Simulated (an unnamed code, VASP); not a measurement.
# NaCl: VASP beside the unnamed code

```xyz
4
Lattice="4.7211 0.0000 0.0000 -2.3605 4.0886 0.0000 0.0000 0.0000 5.5695" Properties=species:S:1:pos:R:3 pbc="T T T"
Na    0.0000    2.7257   -0.3481
Na    2.3605    1.3629    2.4367
Cl    0.0000    2.7257    2.4366
Cl    2.3605    1.3629    5.2214
```

Alike in both runs: task single point; functional HSE06; k mesh 8 × 8 × 1; no spin polarisation.

|  | VASP | unnamed code |
| --- | --- | --- |
| version | VASP 6.6.1 | unnamed code |
| potentials or method | VASP PAW PBE potentials, release 64 (Na_pv, Cl) | plane waves |
| plane-wave cutoff (eV) | 520 | 420 |
| occupations | gaussian, width 0.01 eV | fixed |
| valence electrons in the cell | 28 | 32 |

|  | VASP | unnamed code | unnamed code less VASP |
| --- | --- | --- | --- |
| gap on the k mesh at the Fermi level (eV) | 6.15 | 6.14 | -0.002 |
| pressure (GPa) | 0.9 | 1.0 | +0.04 |
| traceless stress, the component that is largest in VASP (GPa) | 1.86 | 2.04 | +0.181 |

VASP's potentials hold 28 valence electrons a cell and the unnamed code's 32, so a difference there can come from the potentials and not from the codes. The unnamed code's warnings: stress exchange threshold loose, stress scf threshold loose, structure snapped to symmetry.

The k mesh is coarse, so the values compare programs but aren't converged.

Run times:

|  | VASP | unnamed code |
| --- | --- | --- |
| wall time | not given | 8.2 s |
| run on | 1 core | 4 threads |
| processor | Intel Xeon 8259CL | not recorded |
| launch command | `mpirun -np 1 vasp_std > vasp.out` | `dft run input.yaml --threads 4 --pin off --max-ram 3686MiB --backend cpu --events-out ev --progress --plain --runs-dir out` |

Each run was timed once on a host shared with other jobs, which can slow it. A run may also have computed things that aren't shown. The unnamed code was a development build.
